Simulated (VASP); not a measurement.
# Cr (Im-3m) in VASP: notebook

The runs below take Cr through single point, with r2SCAN+rVV10.

All numbers are computed with VASP 6.6.1; they aren't measurements. Logs are shortened: lines on timing, memory, paths and dates and some standing lists are left out, and cuts for length are marked.

### Step 1. The cell of the first run

The structure is cubic, space group Im-3m (No. 229). The conventional cell has a = 2.824 Å, b = 2.824 Å, c = 2.824 Å, α = 90.00°, β = 90.00°, γ = 90.00°. Within 3.2 Å of Cr (site symmetry m-3m) lie 14 Cr at 2.45 to 2.82 Å.

### Step 2. Single point, r2SCAN+rVV10

Contents of POSCAR:

```
Cr
1.0
   -1.4121139429      1.4121139429      1.4121139429
    1.4121139429     -1.4121139429      1.4121139429
    1.4121139429      1.4121139429     -1.4121139429
Cr
1
Direct
    0.0000000000      0.0000000000      0.0000000000
```

Contents of INCAR.step1:

```
SYSTEM = Cr
PREC = Accurate
ENCUT = 550
ISMEAR = 0
SIGMA = 0.1
LREAL = .FALSE.
LASPH = .TRUE.
NELM = 120
NBANDS = 12
GGA = PE
ALGO = Normal
EDIFF = 1E-5
LWAVE = .TRUE.
LCHARG = .FALSE.
GGA_COMPAT = .FALSE.
```

Contents of INCAR.step2:

```
SYSTEM = Cr
PREC = Accurate
ENCUT = 550
EDIFF = 1E-6
ISMEAR = 0
SIGMA = 0.1
LREAL = .FALSE.
LASPH = .TRUE.
NELM = 120
ALGO = Normal
ISIF = 2
LWAVE = .FALSE.
LCHARG = .FALSE.
METAGGA = R2SCAN
LMIXTAU = .TRUE.
LUSE_VDW = .TRUE.
IVDW_NL = 2
BPARAM = 11.95
CPARAM = 0.0093
NBANDS = 12
ISTART = 1
GGA_COMPAT = .FALSE.
```

Contents of KPOINTS:

```
Automatic mesh
0
G
  20 20 20
  0 0 0
```

Potentials or basis: VASP PAW PBE potentials, release 64 (Cr_pv).

The run is started by

```
$ cat potpaw_PBE.64/Cr_pv/POTCAR > POTCAR
$ cp INCAR.step1 INCAR
$ mpirun -np 1 vasp_std > vasp.out
$ cp INCAR.step2 INCAR
$ mpirun -np 1 vasp_std > vasp.out
```

OUTCAR:

```text
SYSTEM = Cr
   PREC = Accurate
   ENCUT = 550
   EDIFF = 1E-6
   ISMEAR = 0
   LREAL = .FALSE.
   LASPH = .TRUE.
   NELM = 120
   ISIF = 2
   METAGGA = R2SCAN
   IVDW_NL = 2
   BPARAM = 11.95
   ISTART = 1

 ion  position               nearest neighbor table
   1  0.000  0.000  0.000-

  LATTYP: Found a body centered cubic cell.
 ALAT       =     2.8242278858

  Lattice vectors:

 A1 = (  -1.4121139429,   1.4121139429,   1.4121139429)
 A2 = (   1.4121139429,  -1.4121139429,   1.4121139429)
 A3 = (   1.4121139429,   1.4121139429,  -1.4121139429)

Analysis of symmetry for initial positions (statically):
=====================================================================
 Subroutine PRICEL returns:
 Original cell was already a primitive cell.

 Routine SETGRP: Setting up the symmetry group for a
 body centered cubic supercell.

 Subroutine GETGRP returns: Found 48 space group operations
 (whereof 48 operations were pure point group operations)
 out of a pool of 48 trial point group operations.

The static configuration has the point symmetry O_h .

Analysis of symmetry for dynamics (positions and initial velocities):
=====================================================================
 Subroutine PRICEL returns:
 Original cell was already a primitive cell.

 Routine SETGRP: Setting up the symmetry group for a
 body centered cubic supercell.

 Subroutine GETGRP returns: Found 48 space group operations
 (whereof 48 operations were pure point group operations)
 out of a pool of 48 trial point group operations.

The dynamic configuration has the point symmetry O_h .

 Subroutine INISYM returns: Found 48 space group operations
 (whereof 48 operations are pure point group operations),
 and found     1 'primitive' translations

----------------------------------------------------------------------------------------

                                     Primitive cell

  volume of cell :      11.2634

  direct lattice vectors                    reciprocal lattice vectors
    -1.412113943  1.412113943  1.412113943     0.000000000  0.354079076  0.354079076
     1.412113943 -1.412113943  1.412113943     0.354079076  0.000000000  0.354079076
     1.412113943  1.412113943 -1.412113943     0.354079076  0.354079076  0.000000000

  length of vectors
     2.445853095  2.445853095  2.445853095     0.500743431  0.500743431  0.500743431

  position of ions in fractional coordinates (direct lattice)
     0.000000000  0.000000000  0.000000000

  ion indices of the primitive-cell ions
   primitive index   ion index
                 1           1

----------------------------------------------------------------------------------------

 KPOINTS: Automatic mesh

Automatic generation of k-mesh.
 Grid dimensions read from file:
 generate k-points for:   20   20   20

 Generating k-lattice:

  Cartesian coordinates                     Fractional coordinates (reciprocal lattice)
     0.000000000  0.017703954  0.017703954     0.050000000  0.000000000  0.000000000
     0.017703954  0.000000000  0.017703954     0.000000000  0.050000000  0.000000000
     0.017703954  0.017703954  0.000000000     0.000000000  0.000000000  0.050000000

  Length of vectors
     0.025037172  0.025037172  0.025037172

  Shift w.r.t. Gamma in fractional coordinates (k-lattice)
     0.000000000  0.000000000  0.000000000

 Subroutine IBZKPT returns following result:
 ===========================================

 Found    256 irreducible k-points:

 Following reciprocal coordinates:
            Coordinates               Weight
  0.000000  0.000000  0.000000      1.000000
  0.050000  0.000000  0.000000     12.000000
  0.100000  0.000000  0.000000     12.000000
  0.150000  0.000000  0.000000     12.000000
  0.200000  0.000000  0.000000     12.000000
  0.250000  0.000000  0.000000     12.000000
[... 16 lines left out ...]
  0.200000  0.100000 -0.000000     48.000000
  0.250000  0.100000 -0.000000     48.000000
 [... further k-points ...]
   k-points           NKPTS =    256   k-points in BZ     NKDIM =    256   number of bands    NBANDS=     12
   number of dos      NEDOS =    301   number of ions     NIONS =      1
   total plane-waves  NPLWV =   8000
   dimension x,y,z NGX =    20 NGY =   20 NGZ =   20
   dimension x,y,z NGXF=    40 NGYF=   40 NGZF=   40
   ions per type =               1
   NGX,Y,Z   is equivalent  to a cutoff of  13.59, 13.59, 13.59 a.u.
   NGXF,Y,Z  is equivalent  to a cutoff of  27.19, 27.19, 27.19 a.u.
 SYSTEM =  Cr
   PREC   = accura    normal or accurate (medium, high low for compatibility)
   ISTART =      1    job   : 0-new  1-cont  2-samecut
   ICHARG =      0    charge: 1-file 2-atom 10-const
   ISPIN  =      1    spin polarized calculation?
   LNONCOLLINEAR =      F non collinear calculations
   LSORBIT =      F    spin-orbit coupling
   LASPH  =      T    aspherical Exc in radial PAW
   ENCUT  =  550.0 eV  40.42 Ry    6.36 a.u.   4.68  4.68  4.68*2*pi/ulx,y,z
   NELM   =    120;   NELMIN=  2; NELMDL=  0     # of ELM steps
   EDIFF  = 0.1E-05   stopping-criterion for ELM
   LREAL  =      F    real-space projection
   EDIFFG = 0.1E-04   stopping-criterion for IOM
   NSW    =      0    number of steps for IOM
   IBRION =     -1    ionic relax: 0-MD 1-quasi-New 2-CG
   NFREE  =      0    steps in history (QN), initial steepest desc. (CG)
   ISIF   =      2    stress and relaxation
   ISYM   =      2    0-nonsym 1-usesym 2-fastsym
   POTIM  = 0.5000    time-step for ionic-motion
   TEBEG  =    0.0;   TEEND  =   0.0 temperature during run
   PSTRESS=    0.0 pullay stress
   NELECT =      12.0000    total number of electrons
   NUPDOWN=      -1.0000    fix difference up-down
   EMIN   =  10.00;   EMAX   =-10.00  energy-range for DOS
   EFERMI =   0.00;   METHOD = LEGACY
   ISMEAR =     0;   SIGMA  =   0.10  broadening in eV -4-tet -1-fermi 0-gaus
   EFERMI_NEDOS =   21; number of points for ismear=-14 and -15
   IALGO  =     38    algorithm
   IMIX   =      4    mixing-type and parameters
     AMIX     =   0.40;   BMIX     =  1.00
     AMIX_MAG =   1.60;   BMIX_MAG =  1.00
  volume/ion in A,a.u.               =      11.26        76.01
  Fermi-wavevector in a.u.,A,eV,Ry     =   1.672036  3.159689 38.037847  2.795703
  Thomas-Fermi vector in A             =   2.757253
   LORBIT       =      0    0 simple, 1 ext, 2 COOP (PROOUT), +10 PAW based schemes
   METAGGA = R2SCAN    functional components
   LHFCALC =     F    Hartree Fock is set to
   AEXX    =    0.0000 exact exchange contribution
   IVDW_NL    =     2    kernel type
   BPARAM     =11.9500
   IVDW    =     0    specifies the selected vdW correction
   LEPSILON=     F    determine dielectric tensor
   LRPA    =     F    only Hartree local field effects (RPA)
 non-spin polarized calculation
 Gauss-broadening in eV      SIGMA  =   0.10
  energy-cutoff  :      550.00
  volume of cell :       11.26
 maximum number of plane-waves:       370
   NGX =  9   NGY =  9   NGZ =  9

 number of electron      12.0000004 magnetization

 Free energy of the ion-electron system (eV)
  ---------------------------------------------------
  ext. energy  EPLUGINS =         0.00000000
  ---------------------------------------------------
  free energy    TOTEN  =       -14.55741909 eV

  energy without entropy =      -14.55432008  energy(sigma->0) =      -14.55586959

 E-fermi :  11.2903     XC(G=0): -15.1764

 val. band max:       11.2859850252   @ k =   0.1500   0.0500   0.0000
 cond. band min:      11.3058031550   @ k =  -0.1500   0.1500   0.1500
 fundamental gap:      0.0198181298
 Fermi energy:        11.2903096514

 k-point     1 :       0.0000    0.0000    0.0000
  band No.  band energies     occupation
      1     -33.0248      2.00000
      2     -33.0248      2.00000
      3     -33.0248      2.00000
      4       2.7397      2.00000
      5      10.2744      2.00000
      6      10.2745      2.00000
      7      10.2745      2.00000
      8      12.7158      0.00000
      9      12.7158      0.00000
     10      14.5000      0.00000
     11      34.5541      0.00000
     12      34.5541      0.00000

 k-point     2 :       0.0500    0.0000    0.0000
  band No.  band energies     occupation
      1     -33.0515      2.00000
      2     -33.0328      2.00000
      3     -33.0250      2.00000
      4       2.8576      2.00000
      5      10.2275      2.00000
      6      10.2665      2.00000
      7      10.3542      2.00000
      8      12.6612      0.00000
      9      12.7185      0.00000
     10      14.4997      0.00000
     11      34.2890      0.00000
     12      34.5274      0.00000

 k-point     3 :       0.1000    0.0000    0.0000
  band No.  band energies     occupation
      1     -33.1286      2.00000
      2     -33.0561      2.00000
      3     -33.0255      2.00000
      4       3.2031      2.00000
      5      10.0934      2.00000
      6      10.2326      2.00000
      7      10.5892      2.00000
      8      12.5250      0.00000
      9      12.7282      0.00000
     10      14.4990      0.00000
     11      33.5285      0.00000
     12      34.3774      0.00000

 k-point     4 :       0.1500    0.0000    0.0000
  band No.  band energies     occupation
      1     -33.2476      2.00000
      2     -33.0923      2.00000
      3     -33.0263      2.00000
      4       3.7502      2.00000
      5       9.8897      2.00000
      6      10.1520      2.00000
      7      10.9665      2.00000
      8      12.3780      0.00000
      9      12.7482      0.00000
     10      14.4978      0.00000
     11      32.3356      0.00000
     12      33.9527      0.00000

 k-point     5 :       0.2000    0.0000    0.0000
  band No.  band energies     occupation
      1     -33.3955      2.00000
      2     -33.1377      2.00000
      3     -33.0274      2.00000
      4       4.4482      2.00000
      5       9.6420      2.00000
      6      10.0262      2.00000
      7      11.4638      0.01415
      8      12.2947      0.00000
      9      12.7821      0.00000
     10      14.4961      0.00000
     11      30.7841      0.00000
     12      33.2012      0.00000
[... 228 lines left out ...]
      1     -33.3116      2.00000
      2     -33.0918      2.00000
      3     -33.0499      2.00000
      4       4.0668      2.00000
      5       9.8639      2.00000
      6       9.9621      2.00000
      7      11.2448      1.47985
      8      12.2567      0.00000
      9      12.8149      0.00000
     10      14.4974      0.00000
     11      31.9955      0.00000
     12      33.2177      0.00000

 k-point    22 :       0.1500    0.1000    0.0000
  band No.  band energies     occupation
      1     -33.4441      2.00000
      2     -33.1358      2.00000
      3     -33.0577      2.00000
      4       4.7473      2.00000
      5       9.6422      2.00000
      6       9.7915      2.00000
      7      11.7720      0.00000
      8      12.1598      0.00000
      9      12.8883      0.00000
     10      14.4963      0.00000
     11      30.7165      0.00000
     12      32.2284      0.00000

 k-point    23 :       0.2000    0.1000   -0.0000
  band No.  band energies     occupation
      1     -33.5867      2.00000
      2     -33.1911      2.00000
      3     -33.0617      2.00000
      4       5.4942      2.00000
      5       9.3809      2.00000
      6       9.6637      2.00000
      7      12.1501      0.00000
      8      12.3948      0.00000
      9      12.9713      0.00000
     10      14.4950      0.00000
     11      29.0524      0.00000
     12      31.2657      0.00000

 k-point    24 :       0.2500    0.1000   -0.0000
  band No.  band energies     occupation
      1     -33.7261      2.00000
      2     -33.2486      2.00000
      3     -33.0644      2.00000
      4       6.1629      2.00000
      5       9.1307      2.00000
      6       9.6883      2.00000
      7      12.2360      0.00000
      8      12.9459      0.00000
      9      13.1751      0.00000
     10      14.4943      0.00000
     11      27.1857      0.00000
     12      30.3909      0.00000

 [... further k-points ...]

------------------------ aborting loop because EDIFF is reached ----------------------------------------

  FORCE on cell =-STRESS in cart. coord.  units (eV):
  Direction    XX          YY          ZZ          XY          YZ          ZX
  --------------------------------------------------------------------------------------
  -------------------------------------------------------------------------------------
  Total        0.0137009      0.0137009      0.0137009     -0.0000000      0.0000000      0.0000000
  in kB        1.9489000      1.9489000      1.9489000     -0.0000000      0.0000000      0.0000000
  external PRESSURE =       1.9489000 kB  Pullay stress =       0.0000000 kB

 VOLUME and BASIS-vectors are now :
 -----------------------------------------------------------------------------
  energy-cutoff  :      550.00
  volume of cell :       11.26
      direct lattice vectors                 reciprocal lattice vectors
    -1.412113943  1.412113943  1.412113943     0.000000000  0.354079076  0.354079076
     1.412113943 -1.412113943  1.412113943     0.354079076  0.000000000  0.354079076
     1.412113943  1.412113943 -1.412113943     0.354079076  0.354079076  0.000000000

 POSITION                                       TOTAL-FORCE (eV/Angst)
 -----------------------------------------------------------------------------------
      0.00000      0.00000      0.00000        -0.000000      0.000000     -0.000000
 -----------------------------------------------------------------------------------
    total drift:                                0.000000     -0.000000      0.000000

  FREE ENERGIE OF THE ION-ELECTRON SYSTEM (eV)
  ---------------------------------------------------
  free  energy   TOTEN  =       -14.5574190937 eV

  energy  without entropy=      -14.5543200849  energy(sigma->0) =      -14.55586959
```

Run time: 89 s. Hardware: 1 thread of Intel Xeon 8481C, shared host; peak memory 0.21 GiB.

What came out:

```
Free energy            : -14.5574 eV
Pressure               : 0.2 GPa
Band gap on the k mesh : zero (bands 6 and 7 overlap by 3.59 eV)
```

Levels at points of the mesh, in eV from the Fermi level:
```tsv
k point	band 4	band 5	band 6	band 7	band 8	band 9
(0.00, 0.00, 0.00)	-8.55	-1.02	-1.02	-1.02	1.43	1.43
(0.50, 0.00, 0.00)	-4.82	-2.70	0.98	1.35	1.79	2.99
(0.50, 0.50, 0.50)	-4.59	-4.59	2.57	2.57	2.57	3.14
```

Caveat: the PAW data sets were made with another functional, which shifts forces and pressure a little; the run has no spin polarisation.

### Step 3. Single point, r2SCAN+rVV10

This run uses another cell than the first one, of 10.98 Å³/atom.

Contents of POSCAR:

```
Cr
1.0
   -1.4000000000      1.4000000000      1.4000000000
    1.4000000000     -1.4000000000      1.4000000000
    1.4000000000      1.4000000000     -1.4000000000
Cr
1
Direct
    0.0000000000      0.0000000000      0.0000000000
```

Contents of INCAR.step1:

```
SYSTEM = Cr
ALGO = Normal
EDIFF = 1E-5
ENCUT = 550
GGA = PE
GGA_COMPAT = .FALSE.
ISMEAR = 0
LASPH = .TRUE.
LCHARG = .FALSE.
LREAL = .FALSE.
LWAVE = .TRUE.
NBANDS = 12
NELM = 120
PREC = Accurate
SIGMA = 0.1
```

Contents of INCAR.step2:

```
SYSTEM = Cr
ALGO = Normal
BPARAM = 11.95
CPARAM = 0.0093
EDIFF = 1E-6
ENCUT = 550
GGA_COMPAT = .FALSE.
ISIF = 2
ISMEAR = 0
ISTART = 1
IVDW_NL = 2
LASPH = .TRUE.
LCHARG = .FALSE.
LMIXTAU = .TRUE.
LREAL = .FALSE.
LUSE_VDW = .TRUE.
LWAVE = .FALSE.
METAGGA = R2SCAN
NBANDS = 12
NELM = 120
PREC = Accurate
SIGMA = 0.1
```

Contents of KPOINTS:

```
k-points
0
G
  8 8 8
  0 0 0
```

Potentials or basis: VASP PAW PBE potentials, release 64 (Cr_pv).

The run is started by

```
$ cat potpaw_PBE.64/Cr_pv/POTCAR > POTCAR
$ cp INCAR.step1 INCAR
$ mpirun -np 1 vasp_std > vasp.out
$ cp INCAR.step2 INCAR
$ mpirun -np 1 vasp_std > vasp.out
```

Wall time 40 s (1 thread of Intel Xeon 8481C, shared host); peak memory 0.18 GiB.

The run converged. Its results:

```yaml
Free_energy: -14.5519 eV
Pressure: 8.9 GPa
Band_gap_on_the_k_mesh: zero (bands 6 and 7 overlap by 3.71 eV)
```

Levels at points of the mesh, in eV from the Fermi level:
| k point | band 3 | band 4 | band 5 | band 6 | band 7 | band 8 | band 9 | band 10 |
| --- | --- | --- | --- | --- | --- | --- | --- | --- |
| (0.00, 0.00, 0.00) | -44.10 | -8.44 | -0.87 | -0.87 | -0.87 | 1.64 | 1.64 | 3.43 |
| (0.50, 0.00, 0.00) | -44.11 | -4.77 | -2.62 | 1.25 | 1.57 | 2.03 | 3.27 | 3.37 |
| (0.50, 0.50, 0.50) | -44.87 | -4.58 | -4.58 | 2.84 | 2.84 | 2.84 | 3.37 | 11.63 |

Caveat: the k points lie up to 0.40 Å⁻¹ apart, too coarse for converged energies and pressures of a metal; the PAW data sets were made with another functional, which shifts forces and pressure a little; the run has no spin polarisation. Spin polarisation is off, so any magnetic state and its effect on volume and gap are missing.

The gap in the log of VASP goes by the Fermi energy; the results here count the filled bands.